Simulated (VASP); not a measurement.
A run of VASP 6.6.1:

File POSCAR:

```
WS2
1.0
    3.1485079199      0.0000000000      0.0000000000
   -1.5742539599      2.7266878426      0.0000000000
    0.0000000000      0.0000000000     30.8325707176
W S
1 2
Direct
    0.3333333333      0.6666666667      0.2918991116
    0.6666666667      0.3333333333      0.3428284563
    0.6666666667      0.3333333333      0.2409697669
```

The input INCAR.step1:

```
SYSTEM = WS2
PREC = Accurate ; ENCUT = 520
EDIFF = 1E-5 ; ISMEAR = 0
SIGMA = 0.01 ; LREAL = .False.
LASPH = .True. ; NELM = 80
ALGO = Normal ; ISIF = 2
LWAVE = .True. ; LCHARG = .False.
LDIPOL = .True. ; IDIPOL = 3
DIPOL = 0.5 0.5 0.292 ; NBANDS = 20
GGA = PE
```

The input INCAR.step2:

```
SYSTEM = WS2
PREC = Accurate ; ENCUT = 520
EDIFF = 1E-6 ; ISMEAR = 0
SIGMA = 0.01 ; LREAL = .False.
LASPH = .True. ; NELM = 80
ALGO = Normal ; ISIF = 2
LWAVE = .False. ; LCHARG = .False.
LDIPOL = .True. ; IDIPOL = 3
DIPOL = 0.5 0.5 0.292 ; GGA = PE
LHFCALC = .True. ; HFSCREEN = 0.2079
PRECFOCK = Normal ; NBANDS = 20
ISTART = 1
```

Contents of KPOINTS:

```
Automatic mesh
0
Gamma
  6 6 1
  0 0 0
```

Potentials or basis: VASP PAW PBE potentials, release 64 (W_sv, S).

The run is started by

```sh
$ cat potpaw_PBE.64/W_sv/POTCAR potpaw_PBE.64/S/POTCAR > POTCAR
$ cp INCAR.step1 INCAR
$ mpirun -np 1 vasp_std > vasp.out
$ cp INCAR.step2 INCAR
$ mpirun -np 1 vasp_std > vasp.out
```

Hardware: 1 thread of AMD EPYC 7R13 Processor (Zen 3) (shared host).

**Question.** Estimate the wall time of this run.

**Answer.** Run time: 21 min on 1 thread of AMD EPYC 7R13 Processor (Zen 3) (shared host), peak memory 0.48 GiB. Counts: k points 7.
